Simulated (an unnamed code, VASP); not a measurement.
Ba3B2: VASP beside the unnamed code

```
CELL_PARAMETERS angstrom
4.75499 0.00000 0.00000
-2.37750 4.11794 0.00000
0.00000 0.00000 5.89783
ATOMIC_POSITIONS crystal
Ba 0.66667 0.33333 0.24227
Ba 0.66667 0.33333 0.75773
Ba 0.00000 0.00000 0.50000
B 0.00000 0.00000 0.00000
B 0.33333 0.66667 0.50000
```

Change from the starting cell: species swapped into the Co3Ge2 type (P-6m2, No. 187).

Alike in both runs: task relaxation of cell and atoms; functional PBE; k mesh 6 × 6 × 4; occupations gaussian, width 0.1 eV; no spin polarisation.

|  | VASP | unnamed code |
| --- | --- | --- |
| version | VASP 6.6.1 | unnamed code |
| potentials or method | VASP PAW PBE potentials, release 64 (Ba_sv, B) | scalar-relativistic, plane waves, PAW |
| plane-wave cutoff (eV) | 600 | 420 |
| valence electrons in the cell | 36 | 36 |

```csv
,VASP,unnamed code,unnamed code less VASP
"gap on the k mesh at the Fermi level, each at its own relaxed structure (eV)",none,none,-
relaxed volume (Å³/atom),32.93,32.20,-0.732
relaxed length of the cell vector where the two differ most in proportion (Å),8.675,8.568,-0.1067
```

A gap of «none» marks a metal or a gap that the smearing closes.

Spin-orbit coupling is off throughout. Noted on VASP's run: the volume moved by over 15 %.

How long it took:

- unnamed code: 113 s of wall time on 1 thread of an Arm Neoverse V2, started by `dft run input.yaml --threads 1 --pin off --max-ram 2560MiB --backend cpu --events-out ev --progress --plain --runs-dir out`.

Each run was timed once on a host shared with other jobs, which can slow it. The unnamed code's time covers its whole relaxation, of 13 steps. The unnamed code was a development build.
